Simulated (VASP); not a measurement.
# CdTe (F-43m) in VASP: single point with PBE

Aim: the single point of CdTe with PBE.

All numbers are computed with VASP 6.6.1; they aren't measurements. Logs are shortened: lines on timing, memory, paths and dates and some standing lists are left out, and cuts for length are marked.

## Step 1: The cell of the first run

Symmetry: F-43m, No. 216, cubic system. The conventional cell has a = 6.619 Å, b = 6.619 Å, c = 6.619 Å, α = 90.00°, β = 90.00°, γ = 90.00°. Within 3.8 Å of Cd (site symmetry -43m) lie 4 Te at 2.87 Å. Within 3.8 Å of Te (site symmetry -43m) lie 4 Cd at 2.87 Å.

## Step 2: Single point, PBE

INCAR

```
ALGO = Normal
EDIFF = 1E-6
ENCUT = 500
GGA = PE
GGA_COMPAT = F
ISIF = 2
ISMEAR = 0
LASPH = T
LCHARG = F
LREAL = F
LWAVE = F
NBANDS = 16
NELM = 120
PREC = Accurate
SIGMA = 0.02
```

KPOINTS

```
k-points
0
Gamma
  8 8 8
```

POSCAR

```
CdTe
1.0
    0.0000000000      3.3096311574      3.3096311574
    3.3096311574      0.0000000000      3.3096311574
    3.3096311574      3.3096311574      0.0000000000
Cd Te
1 1
Direct
    0.0000000000      0.0000000000      0.0000000000
    0.2500000000      0.2500000000      0.2500000000
```

Potentials or basis: VASP PAW PBE potentials, release 64 (Cd, Te).

Launch:

```sh
> cat potpaw_PBE.64/Cd/POTCAR potpaw_PBE.64/Te/POTCAR > POTCAR
> mpirun -np 1 vasp_std > vasp.out
```

OUTCAR:

```text
EDIFF = 1E-6
   ENCUT = 500
   GGA = PE
   ISIF = 2
   ISMEAR = 0
   LASPH = T
   LREAL = F
   NELM = 120
   PREC = Accurate

 ion  position               nearest neighbor table
   1  0.000  0.000  0.000-   2 2.87   2 2.87   2 2.87   2 2.87
   2  0.250  0.250  0.250-   1 2.87   1 2.87   1 2.87   1 2.87

  LATTYP: Found a face centered cubic cell.
 ALAT       =     6.6192623148

  Lattice vectors:

 A1 = (   0.0000000000,   3.3096311574,   3.3096311574)
 A2 = (   3.3096311574,   0.0000000000,   3.3096311574)
 A3 = (   3.3096311574,   3.3096311574,   0.0000000000)

Analysis of symmetry for initial positions (statically):
=====================================================================
 Subroutine PRICEL returns:
 Original cell was already a primitive cell.

 Routine SETGRP: Setting up the symmetry group for a
 face centered cubic supercell.

 Subroutine GETGRP returns: Found 24 space group operations
 (whereof 24 operations were pure point group operations)
 out of a pool of 48 trial point group operations.

The static configuration has the point symmetry T_d .

Analysis of symmetry for dynamics (positions and initial velocities):
=====================================================================
 Subroutine PRICEL returns:
 Original cell was already a primitive cell.

 Routine SETGRP: Setting up the symmetry group for a
 face centered cubic supercell.

 Subroutine GETGRP returns: Found 24 space group operations
 (whereof 24 operations were pure point group operations)
 out of a pool of 48 trial point group operations.

The dynamic configuration has the point symmetry T_d .

 Subroutine INISYM returns: Found 24 space group operations
 (whereof 24 operations are pure point group operations),
 and found     1 'primitive' translations

----------------------------------------------------------------------------------------

                                     Primitive cell

  volume of cell :      72.5051

  direct lattice vectors                    reciprocal lattice vectors
     0.000000000  3.309631157  3.309631157    -0.151074236  0.151074236  0.151074236
     3.309631157  0.000000000  3.309631157     0.151074236 -0.151074236  0.151074236
     3.309631157  3.309631157  0.000000000     0.151074236  0.151074236 -0.151074236

  length of vectors
     4.680525269  4.680525269  4.680525269     0.261668253  0.261668253  0.261668253

  position of ions in fractional coordinates (direct lattice)
     0.000000000  0.000000000  0.000000000
     0.250000000  0.250000000  0.250000000

  ion indices of the primitive-cell ions
   primitive index   ion index
                 1           1
                 2           2

----------------------------------------------------------------------------------------

 KPOINTS: k-points

Automatic generation of k-mesh.
 Grid dimensions read from file:
 generate k-points for:    8    8    8

 Generating k-lattice:

  Cartesian coordinates                     Fractional coordinates (reciprocal lattice)
    -0.018884280  0.018884280  0.018884280     0.125000000  0.000000000  0.000000000
     0.018884280 -0.018884280  0.018884280     0.000000000  0.125000000  0.000000000
     0.018884280  0.018884280 -0.018884280     0.000000000  0.000000000  0.125000000

  Length of vectors
     0.032708532  0.032708532  0.032708532

  Shift w.r.t. Gamma in fractional coordinates (k-lattice)
     0.000000000  0.000000000  0.000000000

 Subroutine IBZKPT returns following result:
 ===========================================

 Found     29 irreducible k-points:

 Following reciprocal coordinates:
            Coordinates               Weight
  0.000000  0.000000  0.000000      1.000000
  0.125000  0.000000  0.000000      8.000000
  0.250000  0.000000  0.000000      8.000000
  0.375000  0.000000  0.000000      8.000000
  0.500000  0.000000  0.000000      4.000000
  0.125000  0.125000  0.000000      6.000000
[... 16 lines left out ...]
  0.500000  0.250000  0.125000     48.000000
 -0.375000  0.250000  0.125000     24.000000
 [... further k-points ...]
   k-points           NKPTS =     29   k-points in BZ     NKDIM =     29   number of bands    NBANDS=     16
   number of dos      NEDOS =    301   number of ions     NIONS =      2
   total plane-waves  NPLWV =  46656
   dimension x,y,z NGX =    36 NGY =   36 NGZ =   36
   dimension x,y,z NGXF=    72 NGYF=   72 NGZF=   72
   ions per type =               1   1
   NGX,Y,Z   is equivalent  to a cutoff of  12.79, 12.79, 12.79 a.u.
   NGXF,Y,Z  is equivalent  to a cutoff of  25.57, 25.57, 25.57 a.u.
 SYSTEM =  unknown system
   PREC   = accura    normal or accurate (medium, high low for compatibility)
   ISTART =      0    job   : 0-new  1-cont  2-samecut
   ICHARG =      2    charge: 1-file 2-atom 10-const
   ISPIN  =      1    spin polarized calculation?
   LNONCOLLINEAR =      F non collinear calculations
   LSORBIT =      F    spin-orbit coupling
   LASPH  =      T    aspherical Exc in radial PAW
   ENCUT  =  500.0 eV  36.75 Ry    6.06 a.u.   8.53  8.53  8.53*2*pi/ulx,y,z
   NELM   =    120;   NELMIN=  2; NELMDL= -5     # of ELM steps
   EDIFF  = 0.1E-05   stopping-criterion for ELM
   LREAL  =      F    real-space projection
   EDIFFG = 0.1E-04   stopping-criterion for IOM
   NSW    =      0    number of steps for IOM
   IBRION =     -1    ionic relax: 0-MD 1-quasi-New 2-CG
   NFREE  =      0    steps in history (QN), initial steepest desc. (CG)
   ISIF   =      2    stress and relaxation
   ISYM   =      2    0-nonsym 1-usesym 2-fastsym
   POTIM  = 0.5000    time-step for ionic-motion
   TEBEG  =    0.0;   TEEND  =   0.0 temperature during run
   PSTRESS=    0.0 pullay stress
   NELECT =      18.0000    total number of electrons
   NUPDOWN=      -1.0000    fix difference up-down
   EMIN   =  10.00;   EMAX   =-10.00  energy-range for DOS
   EFERMI =   0.00;   METHOD = LEGACY
   ISMEAR =     0;   SIGMA  =   0.02  broadening in eV -4-tet -1-fermi 0-gaus
   EFERMI_NEDOS =   21; number of points for ismear=-14 and -15
   IALGO  =     38    algorithm
   IMIX   =      4    mixing-type and parameters
     AMIX     =   0.40;   BMIX     =  1.00
     AMIX_MAG =   1.60;   BMIX_MAG =  1.00
  volume/ion in A,a.u.               =      36.25       244.64
  Fermi-wavevector in a.u.,A,eV,Ry     =   1.028907  1.944352 14.403799  1.058649
  Thomas-Fermi vector in A             =   2.162927
   LORBIT       =      0    0 simple, 1 ext, 2 COOP (PROOUT), +10 PAW based schemes
   GGA     = PE    functional components
   LHFCALC =     F    Hartree Fock is set to
   AEXX    =    0.0000 exact exchange contribution
   IVDW    =     0    specifies the selected vdW correction
   LEPSILON=     F    determine dielectric tensor
   LRPA    =     F    only Hartree local field effects (RPA)
 non-spin polarized calculation
 Gauss-broadening in eV      SIGMA  =   0.02
  energy-cutoff  :      500.00
  volume of cell :       72.51
 maximum number of plane-waves:      1862
 NGX is ok and might be reduce to    36

 number of electron      18.0000006 magnetization

 Free energy of the ion-electron system (eV)
  ---------------------------------------------------
  ext. energy  EPLUGINS =         0.00000000
  ---------------------------------------------------
  free energy    TOTEN  =        -4.81205677 eV

  energy without entropy =       -4.81205677  energy(sigma->0) =       -4.81205677

 E-fermi :   1.8968     XC(G=0):  -8.3071

 val. band max:        1.7930194726   @ k =   0.0000   0.0000   0.0000
 cond. band min:       2.3744625173   @ k =   0.0000   0.0000   0.0000
 fundamental gap:      0.5814430447
 Fermi energy:         1.8967651115

 k-point     1 :       0.0000    0.0000    0.0000
  band No.  band energies     occupation
      1      -9.0385      2.00000
      2      -6.2949      2.00000
      3      -6.2949      2.00000
      4      -6.2949      2.00000
      5      -6.0784      2.00000
      6      -6.0784      2.00000
[... 8 lines left out ...]
     15      11.0390      0.00000
     16      11.0390      0.00000

 k-point     2 :       0.1250    0.0000    0.0000
  band No.  band energies     occupation
      1      -8.9884      2.00000
      2      -6.2857      2.00000
      3      -6.2857      2.00000
      4      -6.2524      2.00000
      5      -6.0791      2.00000
      6      -6.0791      2.00000
[... 8 lines left out ...]
     15      10.3976      0.00000
     16      10.3976      0.00000

 k-point     3 :       0.2500    0.0000    0.0000
  band No.  band energies     occupation
      1      -8.8673      2.00000
      2      -6.2653      2.00000
      3      -6.2653      2.00000
      4      -6.1152      2.00000
      5      -6.0785      2.00000
      6      -6.0785      2.00000
[... 8 lines left out ...]
     15      10.1977      0.00000
     16      10.1977      0.00000

 k-point     4 :       0.3750    0.0000    0.0000
  band No.  band energies     occupation
      1      -8.7477      2.00000
      2      -6.2482      2.00000
      3      -6.2482      2.00000
      4      -6.0741      2.00000
      5      -6.0741      2.00000
      6      -5.9015      2.00000
[... 8 lines left out ...]
     15      10.9415      0.00000
     16      10.9415      0.00000

 k-point     5 :       0.5000    0.0000    0.0000
  band No.  band energies     occupation
      1      -8.6991      2.00000
      2      -6.2423      2.00000
      3      -6.2423      2.00000
      4      -6.0709      2.00000
      5      -6.0709      2.00000
      6      -5.7750      2.00000
[... 8 lines left out ...]
     15      11.9460      0.00000
     16      11.9460      0.00000

 k-point     6 :       0.1250    0.1250    0.0000
  band No.  band energies     occupation
      1      -8.9718      2.00000
      2      -6.2768      2.00000
      3      -6.2768      2.00000
      4      -6.2505      2.00000
      5      -6.0835      2.00000
      6      -6.0747      2.00000
[... 8 lines left out ...]
     15      10.2287      0.00000
     16      11.1739      0.00000

 k-point     7 :       0.2500    0.1250    0.0000
  band No.  band energies     occupation
      1      -8.8746      2.00000
      2      -6.2614      2.00000
      3      -6.2554      2.00000
      4      -6.1554      2.00000
      5      -6.0787      2.00000
      6      -6.0715      2.00000
[... 8 lines left out ...]
     15      10.9996      0.00000
     16      11.0385      0.00000

 k-point     8 :       0.3750    0.1250    0.0000
  band No.  band energies     occupation
      1      -8.7553      2.00000
      2      -6.2452      2.00000
      3      -6.2365      2.00000
      4      -6.0954      2.00000
      5      -6.0685      2.00000
      6      -5.9378      2.00000
[... 8 lines left out ...]
     15      10.9240      0.00000
     16      11.4756      0.00000

 k-point     9 :       0.5000    0.1250    0.0000
  band No.  band energies     occupation
      1      -8.6843      2.00000
      2      -6.2356      2.00000
      3      -6.2298      2.00000
      4      -6.0824      2.00000
      5      -6.0695      2.00000
      6      -5.7616      2.00000
[... 8 lines left out ...]
     15      11.4501      0.00000
     16      11.9881      0.00000
[... 172 lines left out ...]
 k-point    19 :       0.5000    0.3750    0.0000
  band No.  band energies     occupation
      1      -8.6111      2.00000
      2      -6.1834      2.00000
      3      -6.1715      2.00000
      4      -6.1384      2.00000
      5      -6.0573      2.00000
      6      -5.6794      2.00000
[... 8 lines left out ...]
     15      12.3855      0.00000
     16      12.9683      0.00000

 k-point    20 :      -0.3750    0.3750    0.0000
  band No.  band energies     occupation
      1      -8.6053      2.00000
      2      -6.1992      2.00000
      3      -6.1809      2.00000
      4      -6.1149      2.00000
      5      -6.0666      2.00000
      6      -5.6219      2.00000
[... 8 lines left out ...]
     15      11.3145      0.00000
     16      13.8002      0.00000

 k-point    21 :       0.5000    0.5000    0.0000
  band No.  band energies     occupation
      1      -8.5957      2.00000
      2      -6.1608      2.00000
      3      -6.1608      2.00000
      4      -6.1582      2.00000
      5      -6.0528      2.00000
      6      -5.6562      2.00000
[... 8 lines left out ...]
     15      12.4918      0.00000
     16      13.1434      0.00000

 k-point    22 :       0.3750    0.2500    0.1250
  band No.  band energies     occupation
      1      -8.7789      2.00000
      2      -6.2419      2.00000
      3      -6.2321      2.00000
      4      -6.1128      2.00000
      5      -6.0700      2.00000
      6      -5.9922      2.00000
[... 8 lines left out ...]
     15      11.4489      0.00000
     16      12.0423      0.00000

 k-point    23 :       0.5000    0.2500    0.1250
  band No.  band energies     occupation
      1      -8.6855      2.00000
      2      -6.2256      2.00000
      3      -6.2172      2.00000
      4      -6.0994      2.00000
      5      -6.0699      2.00000
      6      -5.8029      2.00000
[... 8 lines left out ...]
     15      11.6062      0.00000
     16      12.3584      0.00000

 k-point    24 :      -0.3750    0.2500    0.1250
  band No.  band energies     occupation
      1      -8.6478      2.00000
      2      -6.2211      2.00000
      3      -6.2113      2.00000
      4      -6.0903      2.00000
      5      -6.0734      2.00000
      6      -5.6944      2.00000
[... 8 lines left out ...]
     15      11.8015      0.00000
     16      12.2335      0.00000

 [... further k-points ...]

------------------------ aborting loop because EDIFF is reached ----------------------------------------

  FORCE on cell =-STRESS in cart. coord.  units (eV):
  Direction    XX          YY          ZZ          XY          YZ          ZX
  --------------------------------------------------------------------------------------
  -------------------------------------------------------------------------------------
  Total        0.0436953      0.0436953      0.0436953     -0.0000000      0.0000000      0.0000000
  in kB        0.9655546      0.9655546      0.9655546     -0.0000000      0.0000000      0.0000000
  external PRESSURE =       0.9655546 kB  Pullay stress =       0.0000000 kB

 VOLUME and BASIS-vectors are now :
 -----------------------------------------------------------------------------
  energy-cutoff  :      500.00
  volume of cell :       72.51
      direct lattice vectors                 reciprocal lattice vectors
     0.000000000  3.309631157  3.309631157    -0.151074236  0.151074236  0.151074236
     3.309631157  0.000000000  3.309631157     0.151074236 -0.151074236  0.151074236
     3.309631157  3.309631157  0.000000000     0.151074236  0.151074236 -0.151074236

 POSITION                                       TOTAL-FORCE (eV/Angst)
 -----------------------------------------------------------------------------------
      0.00000      0.00000      0.00000         0.000000      0.000000      0.000000
      1.65482      1.65482      1.65482         0.000000     -0.000000     -0.000000
 -----------------------------------------------------------------------------------
    total drift:                                0.000000      0.000000     -0.000000

  FREE ENERGIE OF THE ION-ELECTRON SYSTEM (eV)
  ---------------------------------------------------
  free  energy   TOTEN  =        -4.8120567745 eV

  energy  without entropy=       -4.8120567745  energy(sigma->0) =       -4.81205677
```

Run time: 26 s. Hardware: 1 thread of Intel Xeon 8481C, shared host; peak memory 0.22 GiB.

What came out:

| Item | Value |
| --- | --- |
| Free energy | -4.8121 eV |
| Pressure | 0.1 GPa |
| Band gap on the k mesh | 0.58 eV |

Caveat: semilocal functionals underestimate gaps, and a narrow one can read as zero; spin-orbit coupling is left out, which moves the levels of the heavy elements.
